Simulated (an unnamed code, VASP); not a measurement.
One calculation of Zn2C3, two programs

```xyz
5
Lattice="2.6761 0.0000 0.0000 -1.3381 2.3176 0.0000 0.0000 0.0000 7.6079" Properties=species:S:1:pos:R:3 pbc="T T T"
Zn    0.0000    1.5451    1.4968
Zn    1.3381    0.7725    6.1111
C     0.0000    0.0000    0.0000
C     0.0000    1.5451    3.6314
C     1.3381    0.7725    3.9765
```

Alike in both runs: functional PBE; k mesh 18 × 18 × 6; occupations gaussian, width 0.1 eV; no spin polarisation.

The unnamed code relaxed the structure, and its values are those at the end. VASP's run is a single point on that final structure, the one shown.

|  | VASP | unnamed code |
| --- | --- | --- |
| version | VASP 6.6.1 | unnamed code |
| potentials or method | VASP PAW PBE potentials, release 64 (Zn, C) | scalar-relativistic, plane waves, PAW |
| plane-wave cutoff (eV) | 520 | 420 |
| valence electrons in the cell | 36 | 36 |

VASP gave:

* gap on the k mesh at the Fermi level (eV): none
* pressure (GPa): 0.7
* rms of the force components (eV/Å): 0.013

Q: Which values does the unnamed code return?

A: gap on the k mesh at the Fermi level (eV): none; pressure (GPa): 0.0; rms of the force components (eV/Å): 0.000.

A gap of «none» marks a metal or a gap that the smearing closes.

Cost of the runs:

|  | unnamed code | VASP |
| --- | --- | --- |
| wall time | 82 s | not given |
| run on | 1 thread | 1 core |
| processor | Arm Neoverse V2 | Intel Xeon 6975P-C (Granite Rapids) |
| launch command | `dft run input.yaml --threads 1 --pin off --max-ram 2560MiB --backend cpu --events-out ev --progress --plain --runs-dir out` | `mpirun -np 1 vasp_std > vasp.out` |

Each time is that of a single run on a host shared with other jobs, which can slow it. The unnamed code's time covers its whole relaxation, of 7 steps. The unnamed code was a development build. These times show the scale of the cost.
